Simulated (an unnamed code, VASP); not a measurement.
CdTeH2: VASP beside the unnamed code

```
Cd Te H
1.0
     4.67955    0.00000    0.00000
    -2.33977    4.05261    0.00000
     0.00000    0.00000   18.52995
Cd Te H
1 1 2
Direct
  0.33333 0.66667 0.24447
  0.66667 0.33333 0.21587
  0.92715 0.07285 0.40637
  0.07285 0.92715 0.40637
```

Alike in both runs: task single point; functional PBE; dispersion D3(BJ); k mesh 6 × 6 × 1; occupations gaussian, width 0.05 eV; no spin polarisation.

|  | VASP | unnamed code |
| --- | --- | --- |
| version | VASP 6.6.1 | unnamed code |
| potentials or method | VASP PAW PBE potentials, release 64 (Cd, Te, H), cutoff 400 eV | scalar-relativistic, plane waves, PAW |
| valence electrons in the cell | 20 | 38 |

The unnamed code gave:

```
gap on the k mesh at the Fermi level (eV) : 1.31
least direct gap on the mesh (eV)         : 1.31
rms of the force components (eV/Å)        : 1.881
```

Which values does VASP return?

gap on the k mesh at the Fermi level (eV): 1.30; least direct gap on the mesh (eV): 1.30; rms of the force components (eV/Å): 1.883.

Atom by atom the forces differ by 0.004 eV/Å (rms over components). VASP's potentials hold 20 valence electrons a cell and the unnamed code's 38, so a difference there can come from the potentials and not from the codes.

Spin-orbit coupling is off throughout.

Run times:

- unnamed code: 11 s of wall time on 1 thread of an Intel Xeon Platinum 8259CL (Skylake/Cascade Lake), started by `dft run input.yaml --threads 1 --pin off --max-ram 3072MiB --backend cpu --events-out ev --progress --plain --runs-dir out`.

Each run was timed once on a shared host, so it is rough. A run may also have computed things that aren't shown. The unnamed code was a development build. These times show the scale of the cost.
